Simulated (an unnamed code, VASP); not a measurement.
## SiO2: VASP beside the unnamed code

Contents of POSCAR:

```
SiO2
1.0
    4.9487821912      0.0000000000      0.0000000000
    0.0000000000      4.9487821912      0.0000000000
    0.0000000000      0.0000000000      7.3178530048
Si O
4 8
Direct
    0.0000000000      0.0000000000      0.0000000000
    0.0000000000      0.5000000000      0.2500000000
    0.5000000000      0.5000000000      0.5000000000
    0.5000000000      0.0000000000      0.7500000000
    0.0974564812      0.2500000000      0.1250000000
    0.2500000000      0.5974564812      0.3750000000
    0.7500000000      0.4025435188      0.3750000000
    0.9025435188      0.7500000000      0.1250000000
    0.5974564812      0.7500000000      0.6250000000
    0.7500000000      0.0974564812      0.8750000000
    0.2500000000      0.9025435188      0.8750000000
    0.4025435188      0.2500000000      0.6250000000
```

Contents of INCAR.step1:

```
SYSTEM = SiO2
PREC = Accurate
ENCUT = 520
ISMEAR = 0
SIGMA = 0.02
LREAL = .False.
LASPH = .True.
NELM = 100
NBANDS = 44
GGA = PE
ALGO = Normal
EDIFF = 1E-4
LWAVE = .True.
LCHARG = .False.
```

The input INCAR.step2:

```
SYSTEM = SiO2
PREC = Accurate
ENCUT = 520
EDIFF = 1E-6
ISMEAR = 0
SIGMA = 0.02
LREAL = .False.
LASPH = .True.
NELM = 100
ALGO = Normal
ISIF = 2
LWAVE = .False.
LCHARG = .False.
METAGGA = R2SCAN
LMIXTAU = .True.
NBANDS = 44
ISTART = 1
```

Contents of KPOINTS:

```
Automatic mesh
0
Gamma
  6 6 4
  0 0 0
```

Input for the unnamed code:

```yaml
crystal:
  lattice:
    - [4.9487821912, 0.0, 0.0]
    - [0.0, 4.9487821912, 0.0]
    - [0.0, 0.0, 7.3178530048]
  atoms:
    - { symbol: Si, position: [0.0, 0.0, 0.0] }
    - { symbol: Si, position: [0.0, 0.5, 0.25] }
    - { symbol: Si, position: [0.5, 0.5, 0.5] }
    - { symbol: Si, position: [0.5, 0.0, 0.75] }
    - { symbol: O, position: [0.0974564812, 0.25, 0.125] }
    - { symbol: O, position: [0.25, 0.5974564812, 0.375] }
    - { symbol: O, position: [0.75, 0.4025435188, 0.375] }
    - { symbol: O, position: [0.9025435188, 0.75, 0.125] }
    - { symbol: O, position: [0.5974564812, 0.75, 0.625] }
    - { symbol: O, position: [0.75, 0.0974564812, 0.875] }
    - { symbol: O, position: [0.25, 0.9025435188, 0.875] }
    - { symbol: O, position: [0.4025435188, 0.25, 0.625] }
basis:
  ecutwfc: 500
kpoints:
  mp_grid: { grid: [6, 6, 4] }
  band_path: { path: [VBM, CBM], npoints: 2 }
hamiltonian:
  xc: r2scan
scf:
  occupations: { method: gaussian, width: 0.02 }
output:
  forces: true
  stress: true
  eigenvalues: true
checkpoint:
  read: start.run
  write: ck
  compress: false
  write_wavefunctions: false
  write_every: 100000
```

Alike in both runs: task single point; functional r2SCAN; k mesh 6 × 6 × 4; occupations gaussian, width 0.02 eV; no spin polarisation.

```csv
,VASP,unnamed code
version,VASP 6.6.1,unnamed code
potentials or method,"VASP PAW PBE potentials, release 64 (Si, O)","scalar-relativistic, plane waves, PAW"
plane-wave cutoff (eV),520,500
valence electrons in the cell,64,64
```

The unnamed code gave:

```
gap on the k mesh at the Fermi level (eV) : 6.55
least direct gap on the mesh (eV)         : 6.55
pressure (GPa)                            : 0.0
```

Task: What did VASP give for the same quantities?

Result: gap on the k mesh at the Fermi level (eV): 6.55; least direct gap on the mesh (eV): 6.55; pressure (GPa): 0.2.

VASP's potentials were made for PBE, not for r2SCAN. The functional is the same, so the differences come from potentials, cutoffs and numerics.

Cost of the runs:

|  | VASP | unnamed code |
| --- | --- | --- |
| wall time | not given | 115 s |
| run on | 1 core | 1 thread |
| processor | Intel Xeon 8259CL | Arm Neoverse V2 |
| launch command | `mpirun -np 1 vasp_std > vasp.out` | `dft run input.yaml --threads 1 --pin off --max-ram 2560MiB --backend cpu --events-out ev --progress --plain --runs-dir out` |

Each time is that of a single run on a host shared with other jobs, which can slow it. A run may also have computed things that aren't shown. The unnamed code was a development build.
